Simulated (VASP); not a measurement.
Sn, 10 atoms in the cell. The cell holds a slab with vacuum, 10 atoms: a = 4.456 Å, b = 4.456 Å, c = 26.902 Å, α = 90.00°, β = 90.00°, γ = 82.67°. 

- Program: VASP 6.6.1
- Task: single point
- Functional: r2SCAN
- Potentials or basis: VASP PAW PBE potentials, release 64 (Sn_d)
- Cutoff: 440 eV
- k mesh: 8 × 8 × 1
- Occupations: gaussian, width 0.1 eV
- Spin: no spin polarisation
- Dipole correction: yes
- Further INCAR settings: ALGO = Normal; EDIFF = 1e-06; NBANDS = 81

Potentials or basis: VASP PAW PBE potentials, release 64 (Sn_d).

Launch:

```bash
$ cat potpaw_PBE.64/Sn_d/POTCAR > POTCAR
$ cp INCAR.step1 INCAR
$ mpirun -np 4 vasp_std > vasp.out
$ cp INCAR.step2 INCAR
$ mpirun -np 4 vasp_std > vasp.out
```

Hardware: 4 MPI ranks on Intel(R) Xeon(R) Platinum 8259CL CPU @ 2.50GHz (Skylake/Cascade Lake) (shared host).

Estimate the wall time of this run.

It took 35 min on 4 MPI ranks on Intel(R) Xeon(R) Platinum 8259CL CPU @ 2.50GHz (Skylake/Cascade Lake), with other jobs on the host, peak memory 0.79 GiB a rank. Counts: k points 21.
